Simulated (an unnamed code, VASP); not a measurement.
## One calculation of Eu, two programs

Contents of POSCAR:

```
Eu
1.0
    0.0000000000      2.8822797667      2.6122504683
    2.8822797667      0.0000000000      2.6122504683
    2.8822797667      2.8822797667      0.0000000000
Eu
1
Direct
    0.0000000000      0.0000000000      0.0000000000
```

INCAR.step1

```
  PREC = Accurate
  ENCUT = 520
  ISMEAR = -1
  SIGMA = 0.1
  LREAL = F
  LASPH = T
  NELM = 150
  ISPIN = 2
  MAGMOM = 4.9
  LMAXMIX = 6
  NBANDS = 18
  GGA = PE
  ALGO = Normal
  EDIFF = 1E-4
  LWAVE = T
  LCHARG = F
```

Contents of INCAR.step2:

```
  PREC = Accurate
  ENCUT = 520
  EDIFF = 1E-6
  ISMEAR = -1
  SIGMA = 0.1
  LREAL = F
  LASPH = T
  NELM = 150
  ALGO = Normal
  ISIF = 2
  LWAVE = F
  LCHARG = F
  ISPIN = 2
  MAGMOM = 4.9
  LORBIT = 11
  LMAXMIX = 6
  METAGGA = R2SCAN
  LMIXTAU = T
  NBANDS = 18
  ISTART = 1
```

File KPOINTS:

```
Automatic mesh
0
Gamma
  11 11 11
```

Input for the unnamed code:

```yaml
crystal:
  lattice:
    - [0.0, 2.882279766666666, 2.612250468262227]
    - [2.882279766666666, 0.0, 2.612250468262227]
    - [2.882279766666666, 2.882279766666666, 0.0]
  atoms:
    - { symbol: Eu, position: [0.0, 0.0, 0.0], spin: 4.9 }
basis:
  ecutwfc: 500.0
kpoints:
  mp_grid:
    grid: [11, 11, 11]
hamiltonian:
  xc: r2scan
magnetization:
  spin_polarized: true
scf:
  occupations:
    method: fermi_dirac
    width: 0.1
output:
  stress: true
```

Alike in both runs: task single point; functional r2SCAN; k mesh 11 × 11 × 11; occupations fermi-dirac, width 0.1 eV; collinear spin.

```csv
,VASP,unnamed code
version,VASP 6.6.1,unnamed code
potentials or method,"VASP PAW PBE potentials, release 64 (Eu), cutoff 520 eV","plane waves, PAW"
valence electrons in the cell,17,17
```

```tsv
	VASP	unnamed code	unnamed code less VASP
pressure (GPa)	-0.6	-0.2	+0.38
traceless stress, the component that is largest in VASP (GPa)	0.35	0.31	-0.039
net moment per atom (μB)	7.86	7.89	+0.034
size of the moment on the site where the two differ most (μB)	6.73	7.36	+0.637
```

VASP's potentials were made for PBE, not for r2SCAN. Site moments also hang on the region over which each program counts them. The unnamed code's warnings: given moment on shells, stability check not made.

Spin-orbit coupling is off throughout.
